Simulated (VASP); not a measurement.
Here is a VASP 6.6.1 calculation.

Contents of INCAR:

```
  PREC = Accurate
  ENCUT = 400
  EDIFF = 1E-6
  ISMEAR = 0
  SIGMA = 0.1
  LREAL = F
  LASPH = T
  NELM = 120
  ALGO = Normal
  ISIF = 2
  LWAVE = F
  LCHARG = F
  LDIPOL = T
  IDIPOL = 3
  DIPOL = 0.5 0.5 0.500
  GGA = PE
  IVDW = 12
  NBANDS = 15
  GGA_COMPAT = F
  NELMDL = -8
```

Contents of KPOINTS:

```
Automatic mesh
0
Gamma
  15 15 1
```

POSCAR

```
SiTe2
1.0
    3.7633387721      0.0000000000      0.0000000000
   -1.8816693861      3.2591469797      0.0000000000
    0.0000000000      0.0000000000     32.0000000000
Si Te
1 2
Direct
    0.0000000000      0.0000000000      0.5000000000
    0.3333333333      0.6666666667      0.5565318679
    0.3333333333      0.6666666667      0.4434681321
```

Potentials or basis: VASP PAW PBE potentials, release 64 (Si, Te).

The run is started by

```sh
$ cat potpaw_PBE.64/Si/POTCAR potpaw_PBE.64/Te/POTCAR > POTCAR
$ mpirun -np 1 vasp_std > vasp.out
```

(1) Estimate the dispersion energy per atom.

(2) Predict the largest force.

Answers

(1) -0.298 eV.

(2) 0.010 eV/Å.

Caveat: the cell differs from its parent crystal (biaxial strain +0.070, then relaxed in part).

Timing: the PBE+D3(BJ) single point behind this (3 atoms in its input) needed 5.3 min on one MPI rank of Intel Xeon 8481C. The host was shared with other jobs, which can slow a run.
